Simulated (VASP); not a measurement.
# WS2 in VASP: single point with PBE

Aim: the single point of WS2 with PBE.

Everything below comes from runs of VASP 6.6.1. Logs are shortened: lines on timing, memory, paths and dates and some standing lists are left out, and cuts for length are marked.

### 1 The cell of the first run

The cell holds a slab with vacuum, 3 atoms: a = 3.184 Å, b = 3.184 Å, c = 18.119 Å, α = 90.00°, β = 90.00°, γ = 120.00°.

### 2 Single point, PBE

The input, INCAR:

```
SYSTEM = WS2
  PREC = Accurate
  ENCUT = 400
  EDIFF = 1E-6
  ISMEAR = -1
  SIGMA = 0.05
  LREAL = .False.
  LASPH = .True.
  NELM = 120
  ALGO = Normal
  ISIF = 2
  LWAVE = .False.
  LCHARG = .False.
  GGA = PE
  NBANDS = 20
  GGA_COMPAT = .False.
  NELMDL = -8
```

The input, KPOINTS:

```
regular mesh
0
Gamma
  12 12 1
  0 0 0
```

The input, POSCAR:

```
WS2
1.0
    3.1835163552      0.0000000000      0.0000000000
   -1.5917581776      2.7570060369      0.0000000000
    0.0000000000      0.0000000000     18.1189236213
W S
1 2
Direct
    0.0000000000      0.0000000000      0.5000000000
    0.3333333300      0.6666666700      0.5860681300
    0.3333333300      0.6666666700      0.4139318700
```

Potentials or basis: VASP PAW PBE potentials, release 64 (W_sv, S).

Launch:

```sh
cat potpaw_PBE.64/W_sv/POTCAR potpaw_PBE.64/S/POTCAR > POTCAR
mpirun -np 1 vasp_std > vasp.out
```

OUTCAR:

```text
SYSTEM = WS2
   PREC = Accurate
   ENCUT = 400
   EDIFF = 1E-6
   ISMEAR = -1
   LREAL = .False.
   LASPH = .True.
   NELM = 120
   ISIF = 2
   GGA = PE
   NELMDL = -8

 ion  position               nearest neighbor table
   1  0.000  0.000  0.500-   2 2.41   3 2.41   2 2.41   3 2.41   2 2.41   3 2.41
   2  0.333  0.667  0.586-   1 2.41   1 2.41   1 2.41
   3  0.333  0.667  0.414-   1 2.41   1 2.41   1 2.41

  LATTYP: Found a hexagonal cell.
 ALAT       =     3.1835163552
 C/A-ratio  =     5.6914812427

  Lattice vectors:

 A1 = (   3.1835163552,   0.0000000000,   0.0000000000)
 A2 = (  -1.5917581776,   2.7570060369,   0.0000000000)
 A3 = (   0.0000000000,   0.0000000000,  18.1189236213)

Analysis of symmetry for initial positions (statically):
=====================================================================
 Subroutine PRICEL returns:
 Original cell was already a primitive cell.

 Routine SETGRP: Setting up the symmetry group for a
 hexagonal supercell.

 Subroutine GETGRP returns: Found 12 space group operations
 (whereof 12 operations were pure point group operations)
 out of a pool of 24 trial point group operations.

The static configuration has the point symmetry D_3h.

Analysis of symmetry for dynamics (positions and initial velocities):
=====================================================================
 Subroutine PRICEL returns:
 Original cell was already a primitive cell.

 Routine SETGRP: Setting up the symmetry group for a
 hexagonal supercell.

 Subroutine GETGRP returns: Found 12 space group operations
 (whereof 12 operations were pure point group operations)
 out of a pool of 24 trial point group operations.

The dynamic configuration has the point symmetry D_3h.

 Subroutine INISYM returns: Found 12 space group operations
 (whereof 12 operations are pure point group operations),
 and found     1 'primitive' translations

----------------------------------------------------------------------------------------

                                     Primitive cell

  volume of cell :     159.0293

  direct lattice vectors                    reciprocal lattice vectors
     3.183516355  0.000000000  0.000000000     0.314118066  0.181356150  0.000000000
    -1.591758178  2.757006037  0.000000000     0.000000000  0.362712300  0.000000000
     0.000000000  0.000000000 18.118923621     0.000000000  0.000000000  0.055190916

  length of vectors
     3.183516355  3.183516355 18.118923621     0.362712300  0.362712300  0.055190916

  position of ions in fractional coordinates (direct lattice)
     0.000000000  0.000000000  0.500000000
     0.333333330  0.666666670  0.586068130
     0.333333330  0.666666670  0.413931870

  ion indices of the primitive-cell ions
   primitive index   ion index
                 1           1
                 2           2
                 3           3

----------------------------------------------------------------------------------------

 KPOINTS: regular mesh

Automatic generation of k-mesh.
 Grid dimensions read from file:
 generate k-points for:   12   12    1

 Generating k-lattice:

  Cartesian coordinates                     Fractional coordinates (reciprocal lattice)
     0.026176505  0.015113012  0.000000000     0.083333333 -0.000000000  0.000000000
     0.000000000  0.030226025  0.000000000     0.000000000  0.083333333  0.000000000
     0.000000000  0.000000000  0.055190916     0.000000000  0.000000000  1.000000000

  Length of vectors
     0.030226025  0.030226025  0.055190916

  Shift w.r.t. Gamma in fractional coordinates (k-lattice)
     0.000000000  0.000000000  0.000000000

 Subroutine IBZKPT returns following result:
 ===========================================

 Found     19 irreducible k-points:

 Following reciprocal coordinates:
            Coordinates               Weight
  0.000000  0.000000  0.000000      1.000000
  0.083333  0.000000  0.000000      6.000000
  0.166667 -0.000000  0.000000      6.000000
  0.250000  0.000000  0.000000      6.000000
  0.333333 -0.000000  0.000000      6.000000
  0.416667  0.000000  0.000000      6.000000
[... 11 lines left out ...]
  0.333333  0.250000  0.000000     12.000000
  0.333333  0.333333  0.000000      2.000000
   k-points           NKPTS =     19   k-points in BZ     NKDIM =     19   number of bands    NBANDS=     20
   number of dos      NEDOS =    301   number of ions     NIONS =      3
   total plane-waves  NPLWV =  69120
   dimension x,y,z NGX =    24 NGY =   24 NGZ =  120
   dimension x,y,z NGXF=    48 NGYF=   48 NGZF=  240
   ions per type =               1   2
   NGX,Y,Z   is equivalent  to a cutoff of  12.53, 12.53, 11.01 a.u.
   NGXF,Y,Z  is equivalent  to a cutoff of  25.07, 25.07, 22.02 a.u.
 SYSTEM =  WS2
   PREC   = accura    normal or accurate (medium, high low for compatibility)
   ISTART =      0    job   : 0-new  1-cont  2-samecut
   ICHARG =      2    charge: 1-file 2-atom 10-const
   ISPIN  =      1    spin polarized calculation?
   LNONCOLLINEAR =      F non collinear calculations
   LSORBIT =      F    spin-orbit coupling
   LASPH  =      T    aspherical Exc in radial PAW
   ENCUT  =  400.0 eV  29.40 Ry    5.42 a.u.   5.19  5.19 29.55*2*pi/ulx,y,z
   NELM   =    120;   NELMIN=  2; NELMDL= -8     # of ELM steps
   EDIFF  = 0.1E-05   stopping-criterion for ELM
   LREAL  =      F    real-space projection
   EDIFFG = 0.1E-04   stopping-criterion for IOM
   NSW    =      0    number of steps for IOM
   IBRION =     -1    ionic relax: 0-MD 1-quasi-New 2-CG
   NFREE  =      0    steps in history (QN), initial steepest desc. (CG)
   ISIF   =      2    stress and relaxation
   ISYM   =      2    0-nonsym 1-usesym 2-fastsym
   POTIM  = 0.5000    time-step for ionic-motion
   TEBEG  =    0.0;   TEEND  =   0.0 temperature during run
   PSTRESS=    0.0 pullay stress
   NELECT =      26.0000    total number of electrons
   NUPDOWN=      -1.0000    fix difference up-down
   EMIN   =  10.00;   EMAX   =-10.00  energy-range for DOS
   EFERMI =   0.00;   METHOD = LEGACY
   ISMEAR =    -1;   SIGMA  =   0.05  broadening in eV -4-tet -1-fermi 0-gaus
   EFERMI_NEDOS =   21; number of points for ismear=-14 and -15
   IALGO  =     38    algorithm
   IMIX   =      4    mixing-type and parameters
     AMIX     =   0.40;   BMIX     =  1.00
     AMIX_MAG =   1.60;   BMIX_MAG =  1.00
  volume/ion in A,a.u.               =      53.01       357.73
  Fermi-wavevector in a.u.,A,eV,Ry     =   0.895173  1.691631 10.902816  0.801334
  Thomas-Fermi vector in A             =   2.017471
   LORBIT       =      0    0 simple, 1 ext, 2 COOP (PROOUT), +10 PAW based schemes
   GGA     = PE    functional components
   LHFCALC =     F    Hartree Fock is set to
   AEXX    =    0.0000 exact exchange contribution
   IVDW    =     0    specifies the selected vdW correction
   LEPSILON=     F    determine dielectric tensor
   LRPA    =     F    only Hartree local field effects (RPA)
 non-spin polarized calculation
  energy-cutoff  :      400.00
  volume of cell :      159.03
 maximum number of plane-waves:      2915
 NGX is ok and might be reduce to    24

 number of electron      25.9999995 magnetization

 Free energy of the ion-electron system (eV)
  ---------------------------------------------------
  ext. energy  EPLUGINS =         0.00000000
  ---------------------------------------------------
  free energy    TOTEN  =       -23.67006791 eV

  energy without entropy =      -23.67006791  energy(sigma->0) =      -23.67006791

 E-fermi :  -0.5854     XC(G=0):  -4.2471

 val. band max:       -1.5061432016   @ k =   0.3333   0.3333   0.0000
 cond. band min:       0.2915206933   @ k =   0.3333   0.3333   0.0000
 fundamental gap:      1.7976638949
 Fermi energy:        -0.5853509887

 k-point     1 :       0.0000    0.0000    0.0000
  band No.  band energies     occupation
      1     -75.5194      2.00000
      2     -39.7554      2.00000
      3     -39.6103      2.00000
      4     -39.6103      2.00000
      5     -16.2773      2.00000
      6     -14.6117      2.00000
[... 12 lines left out ...]
     19       3.9282      0.00000
     20       4.0678      0.00000

 k-point     2 :       0.0833    0.0000    0.0000
  band No.  band energies     occupation
      1     -75.5182      2.00000
      2     -39.7513      2.00000
      3     -39.6331      2.00000
      4     -39.6156      2.00000
      5     -16.1629      2.00000
      6     -14.5707      2.00000
[... 12 lines left out ...]
     19       4.0658      0.00000
     20       4.4338      0.00000

 k-point     3 :       0.1667   -0.0000    0.0000
  band No.  band energies     occupation
      1     -75.5152      2.00000
      2     -39.7401      2.00000
      3     -39.6949      2.00000
      4     -39.6301      2.00000
      5     -15.8370      2.00000
      6     -14.4543      2.00000
[... 12 lines left out ...]
     19       4.4620      0.00000
     20       5.2287      0.00000

 k-point     4 :       0.2500    0.0000    0.0000
  band No.  band energies     occupation
      1     -75.5110      2.00000
      2     -39.7782      2.00000
      3     -39.7248      2.00000
      4     -39.6497      2.00000
      5     -15.3534      2.00000
      6     -14.2835      2.00000
[... 12 lines left out ...]
     19       5.0686      0.00000
     20       5.7995      0.00000

 k-point     5 :       0.3333   -0.0000    0.0000
  band No.  band energies     occupation
      1     -75.5068      2.00000
      2     -39.8604      2.00000
      3     -39.7094      2.00000
      4     -39.6693      2.00000
      5     -14.8071      2.00000
      6     -14.0961      2.00000
[... 12 lines left out ...]
     19       5.7266      0.00000
     20       5.7835      0.00000

 k-point     6 :       0.4167    0.0000    0.0000
  band No.  band energies     occupation
      1     -75.5038      2.00000
      2     -39.9198      2.00000
      3     -39.6981      2.00000
      4     -39.6835      2.00000
      5     -14.3475      2.00000
      6     -13.9456      2.00000
[... 12 lines left out ...]
     19       6.0670      0.00000
     20       6.1456      0.00000

 k-point     7 :       0.5000    0.0000    0.0000
  band No.  band energies     occupation
      1     -75.5027      2.00000
      2     -39.9414      2.00000
      3     -39.6940      2.00000
      4     -39.6888      2.00000
      5     -14.1611      2.00000
      6     -13.8872      2.00000
[... 12 lines left out ...]
     19       6.1849      0.00000
     20       6.4211      0.00000
[... 162 lines left out ...]
 k-point    15 :       0.3333    0.1667    0.0000
  band No.  band energies     occupation
      1     -75.5027      2.00000
      2     -39.9001      2.00000
      3     -39.7315      2.00000
      4     -39.6940      2.00000
      5     -14.1837      2.00000
      6     -13.8682      2.00000
[... 12 lines left out ...]
     19       6.7263      0.00000
     20       6.9574      0.00000

 k-point    16 :       0.4167    0.1667    0.0000
  band No.  band energies     occupation
      1     -75.5017      2.00000
      2     -39.9145      2.00000
      3     -39.7406      2.00000
      4     -39.6905      2.00000
      5     -14.0198      2.00000
      6     -13.8118      2.00000
[... 12 lines left out ...]
     19       7.1170      0.00000
     20       7.7081      0.00000

 k-point    17 :       0.2500    0.2500    0.0000
  band No.  band energies     occupation
      1     -75.5027      2.00000
      2     -39.8806      2.00000
      3     -39.7516      2.00000
      4     -39.6940      2.00000
      5     -14.1910      2.00000
      6     -13.8618      2.00000
[... 12 lines left out ...]
     19       6.5324      0.00000
     20       6.9636      0.00000

 k-point    18 :       0.3333    0.2500    0.0000
  band No.  band energies     occupation
      1     -75.5012      2.00000
      2     -39.8845      2.00000
      3     -39.7849      2.00000
      4     -39.6884      2.00000
      5     -13.9381      2.00000
      6     -13.7657      2.00000
[... 12 lines left out ...]
     19       6.2594      0.00000
     20       7.6243      0.00000

 k-point    19 :       0.3333    0.3333    0.0000
  band No.  band energies     occupation
      1     -75.5006      2.00000
      2     -39.8584      2.00000
      3     -39.8249      2.00000
      4     -39.6863      2.00000
      5     -13.8462      2.00000
      6     -13.7248      2.00000
[... 12 lines left out ...]
     19       5.5879      0.00000
     20       7.8398      0.00000

------------------------ aborting loop because EDIFF is reached ----------------------------------------

  FORCE on cell =-STRESS in cart. coord.  units (eV):
  Direction    XX          YY          ZZ          XY          YZ          ZX
  --------------------------------------------------------------------------------------
  -------------------------------------------------------------------------------------
  Total        0.4027322      0.4027322      0.7948832      0.0000000      0.0000000     -0.0000000
  in kB        4.0574180      4.0574180      8.0082327      0.0000000      0.0000000     -0.0000000
  external PRESSURE =       5.3743562 kB  Pullay stress =       0.0000000 kB

 VOLUME and BASIS-vectors are now :
 -----------------------------------------------------------------------------
  energy-cutoff  :      400.00
  volume of cell :      159.03
      direct lattice vectors                 reciprocal lattice vectors
     3.183516355  0.000000000  0.000000000     0.314118066  0.181356150  0.000000000
    -1.591758178  2.757006037  0.000000000     0.000000000  0.362712300  0.000000000
     0.000000000  0.000000000 18.118923621     0.000000000  0.000000000  0.055190916

 POSITION                                       TOTAL-FORCE (eV/Angst)
 -----------------------------------------------------------------------------------
      0.00000      0.00000      9.05946        -0.000000      0.000000      0.000000
     -0.00000      1.83800     10.61892        -0.000000     -0.000000      0.263849
     -0.00000      1.83800      7.50000         0.000000      0.000000     -0.263849
 -----------------------------------------------------------------------------------
    total drift:                                0.000016     -0.000009      0.000000

  FREE ENERGIE OF THE ION-ELECTRON SYSTEM (eV)
  ---------------------------------------------------
  free  energy   TOTEN  =       -23.6700679110 eV

  energy  without entropy=      -23.6700679097  energy(sigma->0) =      -23.67006791
```

Wall time 57 s (1 thread of Intel Xeon 8481C, shared host); peak memory 0.25 GiB.

What came out:

```yaml
Free_energy: -23.6701 eV
Largest_force: 0.264 eV/Å
Band_gap_on_the_k_mesh: 1.80 eV
```

Forces on the atoms (eV/Å):
```
W    0.000  0.000  0.000
S    0.000  0.000  0.264
S    0.000  0.000 -0.264
```

Levels at points of the mesh, in eV from the valence-band top:
```tsv
k point	band 10	band 11	band 12	band 13	band 14	band 15	band 16	band 17
(0.00, 0.00, 0.00)	-2.08	-1.65	-1.65	0.00	2.90	2.90	3.08	3.08
(0.50, 0.00, 0.00)	-3.44	-2.11	-1.30	-0.92	2.85	3.31	4.09	4.77
```

Caveat: there is no dipole correction, which matters where the two faces differ; spin-orbit coupling is left out, which moves the levels of the heavy elements.
